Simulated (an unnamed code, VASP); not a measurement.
## Two plane-wave programs on WSe2

Contents of INCAR:

```
SYSTEM = WSe2
PREC     = Accurate       ! precision mode
ENCUT    = 400            ! plane-wave cutoff, eV
EDIFF    = 1E-6           ! SCF threshold, eV
ISMEAR   = -1             ! smearing method
SIGMA    = 0.02           ! smearing width, eV
LREAL    = .FALSE.        ! projectors in reciprocal space
LASPH    = .TRUE.         ! aspherical terms in the spheres
NELM     = 120            ! most SCF steps
ALGO     = Normal         ! electronic algorithm
ISIF     = 2              ! what is computed and relaxed
LWAVE    = .FALSE.        ! write WAVECAR
LCHARG   = .TRUE.         ! write CHGCAR
LDIPOL   = .TRUE.       
IDIPOL   = 3            
DIPOL    = 0.5 0.5 0.312
GGA      = PE             ! functional
LELF     = .TRUE.         ! ELF
LVHAR    = .TRUE.       
LVACPOTAV= .TRUE.       
NBANDS   = 35             ! bands
GGA_COMPAT= .FALSE.      
NELMDL   = -8
```

File KPOINTS:

```
regular mesh
0
G
  12 12 1
  0 0 0
```

POSCAR

```
WSe2
1.0
    3.2979462255      0.0000000000      0.0000000000
   -1.6489731127      2.8561052116      0.0000000000
    0.0000000000      0.0000000000     44.8155508752
W Se
2 4
Direct
    0.3333333333      0.6666666667      0.2321145718
    0.3333333333      0.6666666667      0.3926685549
    0.6666666667      0.3333333333      0.2692868810
    0.6666666667      0.3333333333      0.1949615585
    0.6666666667      0.3333333333      0.4298215682
    0.6666666667      0.3333333333      0.3554962457
```

Input for the unnamed code:

```yaml
crystal:
  lattice:
    - [3.2979462255, 0.0, 0.0]
    - [-1.6489731127, 2.8561052116, 0.0]
    - [0.0, 0.0, 44.8155508752]
  atoms:
    - { symbol: W, position: [0.3333333333, 0.6666666667, 0.2321145718] }
    - { symbol: Se, position: [0.6666666667, 0.3333333333, 0.269286881] }
    - { symbol: Se, position: [0.6666666667, 0.3333333333, 0.1949615585] }
    - { symbol: W, position: [0.3333333333, 0.6666666667, 0.3926685549] }
    - { symbol: Se, position: [0.6666666667, 0.3333333333, 0.4298215682] }
    - { symbol: Se, position: [0.6666666667, 0.3333333333, 0.3554962457] }
  periodic: [true, true, false]
kpoints:
  mp_grid: { grid: [12, 12, 1] }
  band_path:
    path:
      - [0, 0, 0]
      - [0.5, 0, 0]
      - [0.3333333333333, 0.3333333333333, 0]
      - [0, 0, 0]
    npoints: 10
hamiltonian:
  xc: pbe
scf:
  occupations: { method: fermi_dirac, width: 0.02 }
  n_extra_bands: 5
output:
  forces: true
  stress: true
  eigenvalues: true
```

Alike in both runs: task single point; functional PBE; k mesh 12 × 12 × 1; occupations fermi-dirac, width 0.02 eV; no spin polarisation.

```csv
,VASP,unnamed code
version,VASP 6.6.1,unnamed code
potentials or method,"VASP PAW PBE potentials, release 64 (W_sv, Se)","plane waves, PAW"
plane-wave cutoff (eV),400,420
valence electrons in the cell,52,92
```

The unnamed code gave:

| Item | Value |
| --- | --- |
| gap on the k mesh at the Fermi level (eV) | 1.56 |
| rms of the force components (eV/Å) | 0.160 |

**Question.** What did VASP give for the same quantities?

**Answer.** gap on the k mesh at the Fermi level (eV): 1.56; rms of the force components (eV/Å): 0.183.

The functional is the same, so the differences come from potentials, cutoffs and numerics. VASP's potentials hold 52 valence electrons a cell and the unnamed code's 92, so a difference there can come from the potentials and not from the codes.

Spin-orbit coupling is off throughout.

Run times:

|  | unnamed code | VASP |
| --- | --- | --- |
| wall time | 27 s | not given |
| run on | 2 threads | 1 core |
| processor | AMD EPYC 7R13 (Zen 3) | Intel Xeon 8259CL |
| launch command | `dft run input.yaml --threads 2 --pin off --max-ram 20275MiB --backend cpu --events-out ev --progress --plain --runs-dir out` | `mpirun -np 1 vasp_std > vasp.out` |

Each run was timed once on a host shared with other jobs, which can slow it. A run may also have computed things that aren't shown. The unnamed code was a development build.
